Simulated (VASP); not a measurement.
Runs of VASP 6.6.1 on Cs. The structure is that of space group P4/mmm (No. 123), or close to it. The cells are those of the table. The cell was generated, and may not be a known phase.

| task | cell | k mesh | cutoff (eV) | gap on the mesh (eV) | pressure (GPa) | relaxed volume (Å³/atom) |
| --- | --- | --- | --- | --- | --- | --- |
| relaxation of cell and atoms | relaxed from a = 4.413, b = 4.413, c = 7.377 Å, 1 atom | 4 × 4 × 4 | 600 | none | 0.0 | 130.77 |
| single point | a = 4.413, b = 4.413, c = 7.377 Å, 1 atom | 4 × 4 × 4 | 520 | none | 0.5 | - |
| single point | a = 5.147, b = 5.147, c = 5.494 Å, 1 atom | 4 × 4 × 4 | 520 | none | -0.1 | - |
| relaxation of cell and atoms | relaxed from a = 5.147, b = 5.147, c = 5.494 Å, 1 atom | 12 × 12 × 10 | 600 | none | 0.0 | (a) |

Alike in all rows: level PBE; potentials or basis VASP PAW PBE potentials, release 64 (Cs_sv); no spin polarisation; smearing gaussian 0.1 eV.

Problem. Fill in the values left out.

Solution. (a) 127.99.

Caveats: spin-orbit coupling is left out, which moves the levels of the heavy elements; a cell axis changed by over 15 % at a fixed basis, so the end point is rough (at least some runs).

A k mesh can miss the band edges, and the runs leave out spin-orbit coupling on Cs.

A gap of «none» marks levels without a gap at the run's occupations.

Wall times: PBE single point (2 runs), 23 to 25 s each; PBE cell relaxation (2 runs), 2.4 to 19 min each. They ran on one MPI rank of Intel Xeon 8259CL. Launch command: `mpirun -np 1 vasp_std > vasp.out`. The times give a sense of scale, and aren't a controlled comparison. The hosts were shared, so the times are rough.
